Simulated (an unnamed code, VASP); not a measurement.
# Ge5P: VASP beside the unnamed code

```
Ge P
1.0
     0.00000    3.99331    3.99331
     3.99331    0.00000    3.99331
     3.99331    3.99331    0.00000
Ge P
5 1
Direct
  0.25000 0.25000 0.25000
  0.12959 0.62347 0.62347
  0.62347 0.62347 0.62347
  0.62347 0.62347 0.12959
  0.62347 0.12959 0.62347
  0.00000 0.00000 0.00000
```

Change from the starting cell: species swapped into the ZrNi5 type (F-43m, No. 216).

Alike in both runs: task relaxation of cell and atoms; functional PBE; k mesh 8 × 8 × 8; occupations gaussian, width 0.1 eV; no spin polarisation.

|  | VASP | unnamed code |
| --- | --- | --- |
| version | VASP 6.6.1 | unnamed code |
| potentials or method | VASP PAW PBE potentials, release 64 (Ge_d, P) | scalar-relativistic, plane waves, PAW |
| plane-wave cutoff (eV) | 600 | 420 |
| valence electrons in the cell | 75 | 75 |

```tsv
	VASP	unnamed code	unnamed code less VASP
gap on the k mesh at the Fermi level, each at its own relaxed structure (eV)	none	none	-
relaxed volume (Å³/atom)	19.61	19.63	+0.020
relaxed length of the cell vector where the two differ most in proportion (Å)	5.500	5.502	+0.0019
```

A gap of «none» marks a metal or a gap that the smearing closes.

Run times:

|  | VASP | unnamed code |
| --- | --- | --- |
| wall time | not given | 132 s |
| run on | 1 core | 1 thread |
| processor | Intel Xeon 6975P-C (Granite Rapids) | Intel Xeon at 2.5 GHz (Skylake/Cascade Lake) |
| launch command | `mpirun -np 1 vasp_std > vasp.out` | `dft run input.yaml --threads 1 --pin off --max-ram 2560MiB --backend cpu --events-out ev --progress --plain --runs-dir out` |

Each run was timed once on a shared host, so it is rough. The unnamed code's time covers its whole relaxation, of 5 steps. The unnamed code was a development build.
